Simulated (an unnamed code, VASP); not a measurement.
## HfSi3: VASP beside the unnamed code

The input INCAR:

```
ALGO = Normal
EDIFF = 1E-6
ENCUT = 500
GGA = PE
GGA_COMPAT = False
ISIF = 2
ISMEAR = -1
LASPH = True
LCHARG = True
LDAU = True
LDAUJ = 0 0
LDAUL = 2 -1
LDAUPRINT = 1
LDAUTYPE = 2
LDAUU = 3 0
LELF = True
LMAXMIX = 4
LREAL = False
LVHAR = True
LWAVE = False
NBANDS = 19
NELM = 200
PREC = Accurate
SIGMA = 0.04
```

KPOINTS

```
k-points
0
Gamma
  5 5 5
```

File POSCAR:

```
HfSi3
1.0
    4.0674960000      0.0000000000      0.0000000000
    0.0000000000      4.0674960000      0.0000000000
    0.0000000000      0.0000000000      4.0674960000
Hf Si
1 3
Direct
    0.0000000000      0.0000000000      0.0000000000
    0.0000000000      0.5000000000      0.5000000000
    0.5000000000      0.0000000000      0.5000000000
    0.5000000000      0.5000000000      0.0000000000
```

Input for the unnamed code:

```yaml
crystal:
  lattice:
    - [4.067496, 0.0, 0.0]
    - [0.0, 4.067496, 0.0]
    - [0.0, 0.0, 4.067496]
  atoms:
    - { symbol: Hf, position: [0.0, 0.0, 0.0] }
    - { symbol: Si, position: [0.0, 0.5, 0.5] }
    - { symbol: Si, position: [0.5, 0.0, 0.5] }
    - { symbol: Si, position: [0.5, 0.5, 0.0] }
  symmetry: { tolerance: 0.0003 }
kpoints:
  mp_grid: { grid: [5, 5, 5], shift: [0, 0, 0] }
magnetization:
  spin_polarized: false
scf:
  occupations: { method: fermi_dirac, width: 0.04 }
hamiltonian:
  pseudopotentials: { kind: paw }
  xc: pbe
  hubbard: { sites: [{ species: Hf, l: d, u_eff: 3.0 }], double_counting: fll }
basis:
  ecutwfc: 420
output:
  forces: true
  stress: true
  eigenvalues: true
```

Alike in both runs: task single point; functional PBE; k mesh 5 × 5 × 5; occupations fermi-dirac, width 0.04 eV; no spin polarisation; Hubbard terms Hf d U = 3.0 eV.

|  | VASP | unnamed code |
| --- | --- | --- |
| version | VASP 6.6.1 | unnamed code |
| potentials or method | VASP PAW PBE potentials, release 64 (Hf_pv, Si) | PAW plane waves |
| plane-wave cutoff (eV) | 500 | 420 |
| valence electrons in the cell | 22 | 38 |

|  | VASP | unnamed code | unnamed code less VASP |
| --- | --- | --- | --- |
| gap on the k mesh at the Fermi level (eV) | none | none | - |
| pressure (GPa) | -2.5 | -3.1 | -0.61 |

The programs project onto different local orbitals, so the same U acts differently, and such runs can settle in different states. A gap of «none» marks a metal or a gap that the smearing closes. VASP's potentials hold 22 valence electrons a cell and the unnamed code's 38, so a difference there can come from the potentials and not from the codes. The unnamed code's warnings: filled band counts differ across k points.

Spin-orbit coupling is off throughout.

Cost of the runs:

- unnamed code: 2.1 s of wall time on 1 thread of an Intel Xeon 6975P-C (Granite Rapids), started by `dft run input.yaml --threads 1 --pin off --max-ram 2560MiB --backend cpu --events-out ev --progress --plain --runs-dir out`.

Each run was timed once on a shared host, so it is rough. A run may also have computed things that aren't shown. The unnamed code was a development build.
